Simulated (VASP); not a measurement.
A run of VASP 6.6.1 is set up as follows.

Contents of INCAR:

```
SYSTEM = ZrPbI6
PREC = Accurate
ENCUT = 520
EDIFF = 1E-6
ISMEAR = -1
SIGMA = 0.05
LREAL = .FALSE.
LASPH = .TRUE.
NELM = 100
ALGO = Normal
ISIF = 2
LWAVE = .FALSE.
LCHARG = .FALSE.
GGA = PS
NBANDS = 44
```

The input KPOINTS:

```
Automatic mesh
0
G
  4 4 4
  0 0 0
```

Contents of POSCAR:

```
ZrPbI6
1.0
    3.6826913833      2.1256788463      6.6939885961
   -3.6830492459      2.1265873071      6.6938959747
    0.0006032141     -4.2532129793      6.6942442407
Zr Pb I
1 1 6
Direct
    0.4964248776      0.5011669948      0.5034080877
   -0.0037044847      0.0012480574      0.0035185004
    0.5461526442      0.9135011299      0.2802286134
    0.9086226124      0.2781957258      0.5532859848
    0.7194985061      0.4513959309      0.0910805167
    0.0841159131      0.7242909878      0.4535369422
    0.4465500010      0.0890086251      0.7262089761
    0.2733330811      0.5510859100      0.9156004205
```

Potentials or basis: VASP PAW PBE potentials, release 64 (Zr_sv, Pb_d, I).

Command:

```sh
$ cat potpaw_PBE.64/Zr_sv/POTCAR potpaw_PBE.64/Pb_d/POTCAR potpaw_PBE.64/I/POTCAR > POTCAR
$ mpirun -np 1 vasp_std > vasp.out
```

Task: Estimate the largest force.

Result: 0.009 eV/Å.

Task: What does it give for the band gap on the k mesh?

Result: 1.25 eV (least direct gap 1.46 eV).

Task: Estimate the pressure.

Result: 0.1 GPa.

Forces in eV/Å, atoms in the order of the input:
```
Zr  -0.001  0.000  0.000
Pb   0.000  0.000 -0.001
I   -0.004  0.006  0.004
I    0.007  0.002  0.004
I    0.002  0.007 -0.004
I   -0.007 -0.002 -0.004
I    0.005 -0.006 -0.004
I   -0.003 -0.007  0.004
```

Caveat: the PAW data sets were made with another functional, which shifts forces and pressure a little; spin-orbit coupling is left out, which moves the levels of the heavy elements. A k mesh can miss the band edges.

Run time: the PBEsol single point behind this (8 atoms in its input) needed 12 min of wall time on one MPI rank of Intel Xeon Platinum 8259CL (Skylake/Cascade Lake). The host was shared with other jobs.
